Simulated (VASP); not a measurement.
# NdBi2S3 (P-6m2) in VASP: relaxation of cell and atoms with PBE

Aim: the relaxation of cell and atoms of NdBi2S3 with PBE.

All numbers are computed with VASP 6.6.1; they aren't measurements. Logs are shortened: lines on timing, memory, paths and dates and some standing lists are left out, and cuts for length are marked.

**1. The cell of the first run**

Symmetry: P-6m2, No. 187, hexagonal system. The conventional cell has a = 4.639 Å, b = 4.639 Å, c = 10.338 Å, α = 90.00°, β = 90.00°, γ = 120.00°. Within 3.5 Å of Nd (site symmetry -6m2) lie 3 S at 2.68 Å. Bi (site symmetry 3m) has 9 S at 3.71 to 3.74 Å and 3 Nd at 3.74 Å and 6 Bi at 4.64 Å within 4.9 Å. Within 3.5 Å of S (site symmetry -6m2) lie 3 S at 2.68 Å. Within 3.5 Å of S (site symmetry -6m2) lie 3 Nd at 2.68 Å. Within 3.5 Å of S (site symmetry -6m2) lie 3 S at 2.68 Å.

The cell was generated, and may not be a known phase.

**2. Relaxation of cell and atoms, PBE**

Input file INCAR:

```
SYSTEM = NdBi2S3
ALGO     = Normal         ! electronic algorithm
EDIFF    = 1E-7           ! SCF threshold, eV
EDIFFG   = -0.08          ! ionic threshold
ENCUT    = 500            ! plane-wave cutoff, eV
GGA      = PE             ! functional
GGA_COMPAT= .FALSE.      
IBRION   = 2              ! ionic algorithm
ISIF     = 3              ! what is computed and relaxed
ISMEAR   = 0              ! smearing method
LASPH    = .TRUE.         ! aspherical terms in the spheres
LCHARG   = .FALSE.        ! write CHGCAR
LMAXMIX  = 6              ! l up to which the mixer works
LREAL    = .FALSE.        ! projectors in reciprocal space
LWAVE    = .FALSE.        ! write WAVECAR
NELM     = 200            ! most SCF steps
NELMIN   = 4            
NSW      = 36             ! ionic steps
PREC     = Accurate       ! precision mode
SIGMA    = 0.2            ! smearing width, eV
```

Input file KPOINTS:

```
k-points
0
G
  4 4 2
  0 0 0
```

Input file POSCAR:

```
NdBi2S3
1.0
    4.6392471200      0.0000000000      0.0000000000
   -2.3196235600      4.0177058600      0.0000000000
    0.0000000000      0.0000000000     10.3380641800
Nd Bi S
1 2 3
Direct
    0.0000000000      0.0000000000      0.5000000000
    0.6666666700      0.3333333300      0.7522701000
    0.6666666700      0.3333333300      0.2477299000
    0.0000000000      0.0000000000      0.0000000000
    0.3333333300      0.6666666700      0.5000000000
    0.3333333300      0.6666666700      0.0000000000
```

Potentials or basis: VASP PAW PBE potentials, release 64 (Nd_3, Bi_d, S), 4f in core.

Started as:

```sh
> cat potpaw_PBE.64/Nd_3/POTCAR potpaw_PBE.64/Bi_d/POTCAR potpaw_PBE.64/S/POTCAR > POTCAR
> mpirun -np 1 vasp_std > vasp.out
```

OUTCAR:

```text
SYSTEM = NdBi2S3
   EDIFF = 1E-7
   EDIFFG = -0.08
   ENCUT = 500
   GGA = PE
   IBRION = 2
   ISIF = 3
   ISMEAR = 0
   LASPH = .TRUE.
   LREAL = .FALSE.
   NELM = 200
   NELMIN = 4
   NSW = 36
   PREC = Accurate

 ion  position               nearest neighbor table
   1  0.000  0.000  0.500-   5 2.68   5 2.68   5 2.68   2 3.74   3 3.74   3 3.74   2 3.74   3 3.74
                             2 3.74
   2  0.667  0.333  0.752-   1 3.74   1 3.74   1 3.74
   3  0.667  0.333  0.248-   1 3.74   1 3.74   1 3.74
   4  0.000  0.000  0.000-   6 2.68   6 2.68   6 2.68
   5  0.333  0.667  0.500-   1 2.68   1 2.68   1 2.68
   6  0.333  0.667  0.000-   4 2.68   4 2.68   4 2.68

  LATTYP: Found a hexagonal cell.
 ALAT       =     4.6392471200
 C/A-ratio  =     2.2283926492

  Lattice vectors:

 A1 = (   4.6392471200,   0.0000000000,   0.0000000000)
 A2 = (  -2.3196235600,   4.0177058600,   0.0000000000)
 A3 = (   0.0000000000,   0.0000000000,  10.3380641800)

Analysis of symmetry for initial positions (statically):
=====================================================================
 Subroutine PRICEL returns:
 Original cell was already a primitive cell.

 Routine SETGRP: Setting up the symmetry group for a
 hexagonal supercell.

 Subroutine GETGRP returns: Found 12 space group operations
 (whereof 12 operations were pure point group operations)
 out of a pool of 24 trial point group operations.

The static configuration has the point symmetry D_3h.

Analysis of symmetry for dynamics (positions and initial velocities):
=====================================================================
 Subroutine PRICEL returns:
 Original cell was already a primitive cell.

 Routine SETGRP: Setting up the symmetry group for a
 hexagonal supercell.

 Subroutine GETGRP returns: Found 12 space group operations
 (whereof 12 operations were pure point group operations)
 out of a pool of 24 trial point group operations.

The dynamic configuration has the point symmetry D_3h.

 Subroutine INISYM returns: Found 12 space group operations
 (whereof 12 operations are pure point group operations),
 and found     1 'primitive' translations

----------------------------------------------------------------------------------------

                                     Primitive cell

  volume of cell :     192.6925

  direct lattice vectors                    reciprocal lattice vectors
     4.639247120  0.000000000  0.000000000     0.215552217  0.124449130  0.000000000
    -2.319623560  4.017705860  0.000000000     0.000000000  0.248898261  0.000000000
     0.000000000  0.000000000 10.338064180     0.000000000  0.000000000  0.096729908

  length of vectors
     4.639247120  4.639247120 10.338064180     0.248898261  0.248898261  0.096729908

  position of ions in fractional coordinates (direct lattice)
     0.000000000  0.000000000  0.500000000
     0.666666670  0.333333330  0.752270100
     0.666666670  0.333333330  0.247729900
     0.000000000  0.000000000  0.000000000
     0.333333330  0.666666670  0.500000000
     0.333333330  0.666666670  0.000000000

  ion indices of the primitive-cell ions
   primitive index   ion index
                 1           1
                 2           2
                 3           3
                 4           4
                 5           5
                 6           6

----------------------------------------------------------------------------------------

 KPOINTS: k-points

Automatic generation of k-mesh.
 Grid dimensions read from file:
 generate k-points for:    4    4    2

 Generating k-lattice:

  Cartesian coordinates                     Fractional coordinates (reciprocal lattice)
     0.053888054  0.031112283  0.000000000     0.250000000  0.000000000  0.000000000
     0.000000000  0.062224565  0.000000000     0.000000000  0.250000000  0.000000000
     0.000000000  0.000000000  0.048364954     0.000000000  0.000000000  0.500000000

  Length of vectors
     0.062224565  0.062224565  0.048364954

  Shift w.r.t. Gamma in fractional coordinates (k-lattice)
     0.000000000  0.000000000  0.000000000

 Subroutine IBZKPT returns following result:
 ===========================================

 Found      8 irreducible k-points:

 Following reciprocal coordinates:
            Coordinates               Weight
  0.000000  0.000000  0.000000      1.000000
  0.250000  0.000000  0.000000      6.000000
  0.500000  0.000000  0.000000      3.000000
  0.250000  0.250000  0.000000      6.000000
  0.000000  0.000000  0.500000      1.000000
  0.250000  0.000000  0.500000      6.000000
  0.500000  0.000000  0.500000      3.000000
  0.250000  0.250000  0.500000      6.000000
   k-points           NKPTS =      8   k-points in BZ     NKDIM =      8   number of bands    NBANDS=     35
   number of dos      NEDOS =    301   number of ions     NIONS =      6
   total plane-waves  NPLWV = 103680
   dimension x,y,z NGX =    36 NGY =   36 NGZ =   80
   dimension x,y,z NGXF=    72 NGYF=   72 NGZF=  160
   ions per type =               1   2   3
   NGX,Y,Z   is equivalent  to a cutoff of  12.90, 12.90, 12.86 a.u.
   NGXF,Y,Z  is equivalent  to a cutoff of  25.80, 25.80, 25.73 a.u.
 SYSTEM =  NdBi2S3
   PREC   = accura    normal or accurate (medium, high low for compatibility)
   ISTART =      0    job   : 0-new  1-cont  2-samecut
   ICHARG =      2    charge: 1-file 2-atom 10-const
   ISPIN  =      1    spin polarized calculation?
   LNONCOLLINEAR =      F non collinear calculations
   LSORBIT =      F    spin-orbit coupling
   LASPH  =      T    aspherical Exc in radial PAW
   ENCUT  =  500.0 eV  36.75 Ry    6.06 a.u.   8.46  8.46 18.85*2*pi/ulx,y,z
   NELM   =    200;   NELMIN=  4; NELMDL= -5     # of ELM steps
   EDIFF  = 0.1E-06   stopping-criterion for ELM
   LREAL  =      F    real-space projection
   EDIFFG = -.8E-01   stopping-criterion for IOM
   NSW    =     36    number of steps for IOM
   IBRION =      2    ionic relax: 0-MD 1-quasi-New 2-CG
   NFREE  =      1    steps in history (QN), initial steepest desc. (CG)
   ISIF   =      3    stress and relaxation
   ISYM   =      2    0-nonsym 1-usesym 2-fastsym
   POTIM  = 0.5000    time-step for ionic-motion
   TEBEG  =    0.0;   TEEND  =   0.0 temperature during run
   PSTRESS=    0.0 pullay stress
   NELECT =      59.0000    total number of electrons
   NUPDOWN=      -1.0000    fix difference up-down
   EMIN   =  10.00;   EMAX   =-10.00  energy-range for DOS
   EFERMI =   0.00;   METHOD = LEGACY
   ISMEAR =     0;   SIGMA  =   0.20  broadening in eV -4-tet -1-fermi 0-gaus
   EFERMI_NEDOS =   21; number of points for ismear=-14 and -15
   IALGO  =     38    algorithm
   IMIX   =      4    mixing-type and parameters
     AMIX     =   0.40;   BMIX     =  1.00
     AMIX_MAG =   1.60;   BMIX_MAG =  1.00
  volume/ion in A,a.u.               =      32.12       216.73
  Fermi-wavevector in a.u.,A,eV,Ry     =   1.103411  2.085144 16.565301  1.217515
  Thomas-Fermi vector in A             =   2.239868
   LORBIT       =      0    0 simple, 1 ext, 2 COOP (PROOUT), +10 PAW based schemes
   GGA     = PE    functional components
   LHFCALC =     F    Hartree Fock is set to
   AEXX    =    0.0000 exact exchange contribution
   IVDW    =     0    specifies the selected vdW correction
   LEPSILON=     F    determine dielectric tensor
   LRPA    =     F    only Hartree local field effects (RPA)
 conjugate gradient relaxation of ions
 non-spin polarized calculation
 Gauss-broadening in eV      SIGMA  =   0.20
  energy-cutoff  :      500.00
  volume of cell :      192.69
 maximum number of plane-waves:      4951
 NGX is ok and might be reduce to    36

--------------------------------------- Ionic step        1  -------------------------------------------

 number of electron      59.0000008 magnetization

 Free energy of the ion-electron system (eV)
  ---------------------------------------------------
  ext. energy  EPLUGINS =         0.00000000
  ---------------------------------------------------
  free energy    TOTEN  =       -23.75109550 eV

  energy without entropy =      -23.58230636  energy(sigma->0) =      -23.66670093

 E-fermi :   3.6114     XC(G=0):  -8.9781

 val. band max:        3.5657615323   @ k =   0.2500   0.0000   0.5000
 cond. band min:       3.6330948141   @ k =   0.2500   0.0000   0.0000
 fundamental gap:      0.0673332818
 Fermi energy:         3.6113615971

 k-point     1 :       0.0000    0.0000    0.0000
  band No.  band energies     occupation
      1     -34.2367      2.00000
      2     -19.1487      2.00000
      3     -19.1487      2.00000
      4     -19.1483      2.00000
      5     -19.1483      2.00000
      6     -19.1279      2.00000
[... 406 lines left out ...]
  FREE ENERGIE OF THE ION-ELECTRON SYSTEM (eV)
  ---------------------------------------------------
  free  energy   TOTEN  =       -24.1498461298 eV

  energy  without entropy=      -24.0166249994  energy(sigma->0) =      -24.08323556

[... ionic steps 4 to 21 ...]

--------------------------------------- Ionic step       22  -------------------------------------------

 number of electron      58.9999999 magnetization

------------------------ aborting loop because EDIFF is reached ----------------------------------------

  FORCE on cell =-STRESS in cart. coord.  units (eV):
  Direction    XX          YY          ZZ          XY          YZ          ZX
  --------------------------------------------------------------------------------------
  -------------------------------------------------------------------------------------
  Total       -0.0201603     -0.0201603      2.1346084      0.0000000      0.0000000      0.0000000
  in kB       -0.2150793     -0.2150793     22.7730242      0.0000000      0.0000000      0.0000000
  external PRESSURE =       7.4476219 kB  Pullay stress =       0.0000000 kB
[... 25 lines left out ...]
  energy  without entropy=      -25.6168597960  energy(sigma->0) =      -25.67108999

--------------------------------------- Ionic step       23  -------------------------------------------

 number of electron      58.9999999 magnetization

 E-fermi :   6.3142     XC(G=0): -10.0551

 val. band max:        6.3067542410   @ k =   0.2500   0.2500   0.5000
 cond. band min:       6.3301611470   @ k =   0.2500   0.0000   0.5000
 fundamental gap:      0.0234069060
 Fermi energy:         6.3141938047

 k-point     1 :       0.0000    0.0000    0.0000
  band No.  band energies     occupation
      1     -32.3126      2.00000
      2     -17.0983      2.00000
      3     -16.9584      2.00000
      4     -16.9584      2.00000
      5     -16.9252      2.00000
      6     -16.9252      2.00000
[... 330 lines left out ...]
  energy  without entropy=      -25.6421814580  energy(sigma->0) =      -25.69439984

--------------------------------------- Ionic step       24  -------------------------------------------

 number of electron      58.9999998 magnetization

 Free energy of the ion-electron system (eV)
  ---------------------------------------------------
  ext. energy  EPLUGINS =         0.00000000
  ---------------------------------------------------
  free energy    TOTEN  =       -25.75111715 eV

  energy without entropy =      -25.64853827  energy(sigma->0) =      -25.69982771

 E-fermi :   6.2033     XC(G=0):  -9.9956

 val. band max:        6.1912042392   @ k =   0.2500   0.2500   0.5000
 cond. band min:       6.2169589049   @ k =   0.2500   0.0000   0.5000
 fundamental gap:      0.0257546657
 Fermi energy:         6.2032979215

 k-point     1 :       0.0000    0.0000    0.0000
  band No.  band energies     occupation
      1     -32.4452      2.00000
      2     -17.1880      2.00000
      3     -17.0582      2.00000
      4     -17.0582      2.00000
      5     -17.0303      2.00000
      6     -17.0303      2.00000
[... 326 lines left out ...]
  FREE ENERGIE OF THE ION-ELECTRON SYSTEM (eV)
  ---------------------------------------------------
  free  energy   TOTEN  =       -25.7511171539 eV

  energy  without entropy=      -25.6485382721  energy(sigma->0) =      -25.69982771

 reached required accuracy - stopping structural energy minimisation
```

Wall time 29 min (1 thread of Intel Xeon 6975P-C (Granite Rapids), shared host); peak memory 0.36 GiB.

What came out:

| Property | Result |
| --- | --- |
| Free energy | -25.7511 eV |
| Relaxed volume | 25.69 Å³/atom |
| Relaxed cell | a = 4.855 Å, b = 4.855 Å, c = 7.552 Å, α = 90.00°, β = 90.00°, γ = 120.00° |
| Space group after relaxing (to 0.1 Å) | P-6m2 (No. 187) |
| Energy gained by relaxing | 333.3 meV/atom |
| Ionic steps | 24 |
| Pressure after relaxing | -0.4 GPa |
| Largest force after relaxing | 0.046 eV/Å |
| Band gap on the k mesh | zero (an odd number of electrons rules out a gap without spin polarisation) |

Forces in eV/Å, atoms in the order of the input:
```
Nd   0.000  0.000  0.000
Bi   0.000  0.000  0.046
Bi   0.000  0.000 -0.046
S    0.000  0.000  0.000
S    0.000  0.000  0.000
S    0.000  0.000  0.000
```

Step by step:
| step | energy change (eV) | largest force (eV/Å) | pressure (GPa) | volume (Å³) |
| --- | --- | --- | --- | --- |
| 1 | 0.0000 | 0.4233 | -4.48 | 192.69 |
| 2 | -0.3983 | 0.5821 | 0.04 | 168.72 |
| 3 | -0.3988 | 0.5871 | 0.24 | 167.98 |
| 4 | -0.5822 | 0.7144 | 0.43 | 163.42 |
| 5 | -1.0901 | 0.7876 | 2.78 | 149.00 |
| 6 | 0.6255 | 3.3235 | 25.47 | 116.60 |
| 7 | -1.0623 | 0.9133 | 3.67 | 145.86 |
| 8 | -1.1633 | 0.7340 | 9.41 | 131.71 |
| 9 | -1.2102 | 0.8038 | 9.26 | 131.62 |
| 10 | -1.3145 | 0.8734 | 9.08 | 131.26 |
| 11 | -1.1254 | 0.6621 | 10.45 | 130.14 |
| 12 | -1.3271 | 0.7066 | 9.13 | 131.05 |
| 13 | -1.4140 | 0.7408 | 7.99 | 132.63 |
| 14 | -1.6150 | 0.8353 | 4.89 | 137.42 |
| 15 | -1.7794 | 0.9919 | -0.03 | 147.36 |
| 16 | -1.7804 | 1.0024 | -0.35 | 148.15 |
| 17 | -1.8008 | 0.9617 | -0.33 | 148.28 |
| 18 | -1.8572 | 0.8145 | -0.23 | 148.67 |
| 19 | -1.9419 | 0.4146 | 0.12 | 149.43 |
| 20 | -1.9328 | 1.0445 | 1.63 | 150.92 |
| 21 | -1.9735 | 0.0873 | 0.64 | 150.06 |
| 22 | -1.9742 | 0.1948 | 0.74 | 150.18 |
| 23 | -1.9955 | 0.0583 | 0.11 | 152.35 |
| 24 | -2.0000 | 0.0456 | -0.36 | 154.16 |

Final structure:
```xyz
6
Lattice="4.8550 0.0000 0.0000 -2.4275 4.2045 0.0000 0.0000 0.0000 7.5522" Properties=species:S:1:pos:R:3 pbc="T T T"
Nd    0.0000    0.0000    3.7761
Bi    2.4275    1.4015    6.1057
Bi    2.4275    1.4015    1.4465
S     0.0000    0.0000    0.0000
S     0.0000    2.8030    3.7761
S     0.0000    2.8030    0.0000
```

Caveat: the k points lie up to 0.42 Å⁻¹ apart in the final cell, too coarse for converged energies and pressures of a metal; the volume moved by over 15 % at a fixed basis, so the end points are rough; spin-orbit coupling is left out, which moves the levels of the heavy elements; the 4f electrons are frozen in the core, so they carry no moment and show no levels; an odd number of electrons without spin polarisation forces a metal; a magnetic or distorted state may lie lower; the run has no spin polarisation; the relaxation stopped at a loose force limit of 0.08 eV/Å, so its end isn't a converged minimum.

The gap in the log of VASP goes by the Fermi energy; the results here count the filled bands.